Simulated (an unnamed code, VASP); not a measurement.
# MgF2 in VASP and in the unnamed code

```
Mg F
1.0
     2.98525    0.00000    0.00000
    -1.49262    2.58530    0.00000
     0.00000    0.00000    5.83220
Mg F
1 2
Direct
  0.00000 0.00000 0.00000
  0.33333 0.66667 0.19512
  0.33333 0.66667 0.80488
```

Alike in both runs: task single point; functional PBE; k mesh 9 × 9 × 4; occupations gaussian, width 0.02 eV; no spin polarisation.

```csv
,VASP,unnamed code
version,VASP 6.6.1,unnamed code
potentials or method,"VASP PAW PBE potentials, release 64 (Mg, F), cutoff 600 eV","scalar-relativistic, plane waves, PAW"
valence electrons in the cell,16,24
```

VASP gave:

```
gap on the k mesh at the Fermi level (eV)                     : 5.45
pressure (GPa)                                                : -0.6
traceless stress, the component that is largest in VASP (GPa) : -0.07
rms of the force components (eV/Å)                            : 0.017
```

Problem. What did the unnamed code give for the same quantities?

Solution. gap on the k mesh at the Fermi level (eV): 5.50; pressure (GPa): 0.0; traceless stress, the component that is largest in VASP (GPa): 0.03; rms of the force components (eV/Å): 0.000.

Atom by atom the forces differ by 0.017 eV/Å (rms over components). VASP's potentials hold 16 valence electrons a cell and the unnamed code's 24, so a difference there can come from the potentials and not from the codes.

Time and hardware:

|  | VASP | unnamed code |
| --- | --- | --- |
| wall time | not given | 1.9 s |
| run on | 1 core | 1 thread |
| processor | AMD EPYC 7R43 (Zen 3) | Intel Xeon 6975P-C (Granite Rapids) |
| launch command | `mpirun -np 1 vasp_std > vasp.out` | `dft run input.yaml --threads 1 --pin off --max-ram 2048MiB --backend cpu --events-out ev --progress --plain --runs-dir out` |

Each time is that of a single run on a shared host, so it is rough. A run may also have computed things that aren't shown. The unnamed code was a development build. These times show the scale of the cost.
